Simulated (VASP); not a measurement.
CoSn: relaxation of cell and atoms with PBE

The system is CoSn.

```xyz
6
Lattice="5.2624 0.0000 0.0000 -2.6312 4.5573 0.0000 0.0000 0.0000 4.2030" Properties=species:S:1:pos:R:3 pbc="T T T"
Co   -1.3156    2.2787    0.0000
Co    1.3156    2.2787    0.0000
Co    2.6312    0.0000    0.0000
Sn    2.6312    1.5191    2.1015
Sn    0.0000    3.0382    2.1015
Sn    0.0000    0.0000    0.0000
```

* Program: VASP 6.6.1
* Task: relaxation of cell and atoms
* Functional: PBE
* Potentials or basis: VASP PAW PBE potentials, release 64 (Co, Sn_d)
* Cutoff: 600 eV
* k mesh: 12 × 12 × 8
* Occupations: gaussian, width 0.1 eV
* Spin: no spin polarisation
* Target pressure: 2 GPa
* Dipole correction: no
* Further INCAR settings: ALGO = Fast; EDIFF = 1e-06; IBRION = 2; EDIFFG = -0.008; NSW = 70; ISIF = 3

```
Relaxed volume                                             : 16.86 Å³/atom
Relaxed cell                                               : a = 5.269 Å, b = 5.269 Å, c = 4.207 Å, α = 90.00°, β = 90.00°, γ = 120.00°
Space group after relaxing (to 0.1 Å)                      : P6/mmm (No. 191)
Energy change on relaxing (the run minimises the enthalpy) : -0.8 meV/atom
Ionic steps                                                : 3
Pressure after relaxing                                    : 2.0 GPa
Band gap on the k mesh                                     : zero (an odd number of electrons rules out a gap without spin polarisation)
```

Step by step:
| step | energy change (eV) | largest force (eV/Å) | pressure (GPa) | volume (Å³) |
| --- | --- | --- | --- | --- |
| 1 | 0.0000 | 0.0000 | 2.56 | 100.80 |
| 2 | -0.0102 | 0.0000 | 1.37 | 101.65 |
| 3 | -0.0050 | 0.0000 | 2.03 | 101.15 |

Final structure:
```
CELL_PARAMETERS angstrom
5.26873 0.00000 0.00000
-2.63436 4.56285 0.00000
0.00000 0.00000 4.20743
ATOMIC_POSITIONS crystal
Co 0.00000 0.50000 0.00000
Co 0.50000 0.50000 0.00000
Co 0.50000 0.00000 0.00000
Sn 0.66667 0.33333 0.50000
Sn 0.33333 0.66667 0.50000
Sn 0.00000 0.00000 0.00000
```

Levels at points of the mesh, in eV from the Fermi level:
| k point | band 30 | band 31 | band 32 | band 33 | band 34 | band 35 | band 36 | band 37 | band 38 | band 39 |
| --- | --- | --- | --- | --- | --- | --- | --- | --- | --- | --- |
| (0.00, 0.00, 0.00) | -0.44 | -0.42 | -0.42 | -0.39 | -0.39 | 0.53 | 0.63 | 1.39 | 1.39 | 2.97 |
| (0.50, 0.00, 0.00) | -0.93 | -0.63 | -0.41 | -0.41 | 0.74 | 1.03 | 1.70 | 1.81 | 2.54 | 3.35 |
| (0.00, 0.00, 0.50) | -0.92 | -0.92 | -0.49 | -0.48 | -0.48 | -0.38 | -0.38 | -0.13 | 0.53 | 1.28 |
| (0.50, 0.00, 0.50) | -1.19 | -0.93 | -0.68 | -0.48 | -0.42 | -0.39 | -0.12 | 0.45 | 1.28 | 4.00 |

Wall time 24 min on 1 thread of Intel Xeon 8259CL, on a shared host, peak memory 0.54 GiB.

Caveat: the cell is relaxed towards a set pressure, so the run minimises the enthalpy, not the energy; spin-orbit coupling is left out, which moves the levels of the heavy elements; the run has no spin polarisation. Spin polarisation is off, so any magnetic state and its effect on volume and gap are missing.
